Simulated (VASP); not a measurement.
A run of VASP 6.6.1 is set up as follows.

The input INCAR:

```
  ALGO = Normal
  EDIFF = 1E-7
  EDIFFG = -0.0325
  ENCUT = 500
  GGA = PE
  GGA_COMPAT = F
  IBRION = 2
  ISIF = 3
  ISMEAR = 0
  LASPH = T
  LCHARG = F
  LREAL = F
  LWAVE = F
  NELM = 120
  NELMIN = 4
  NSW = 90
  PREC = Accurate
  SIGMA = 0.1
```

KPOINTS

```
k-points
0
Gamma
  8 8 8
```

File POSCAR:

```
Rh
1.0
    0.0000000000      2.0198104272      2.0198104272
    2.0198104272      0.0000000000      2.0198104272
    2.0198104272      2.0198104272      0.0000000000
Rh
1
Direct
    0.0000000000      0.0000000000      0.0000000000
```

Potentials or basis: VASP PAW PBE potentials, release 64 (Rh_pv).

Command:

```console
$ cat potpaw_PBE.64/Rh_pv/POTCAR > POTCAR
$ mpirun -np 1 vasp_std > vasp.out
```

(1) Predict the space group after relaxing (to 0.1 Å).

(2) Estimate the relaxed volume.

## Answers

(1) Fm-3m (No. 225).

(2) 14.09 Å³/atom.

Caveat: the cell differs from its parent crystal (atoms taken out).

Run time: the PBE cell relaxation behind this took 26 s of wall time on one MPI rank of AMD EPYC 7R43 (Zen 3). The host was shared, so the time is rough.
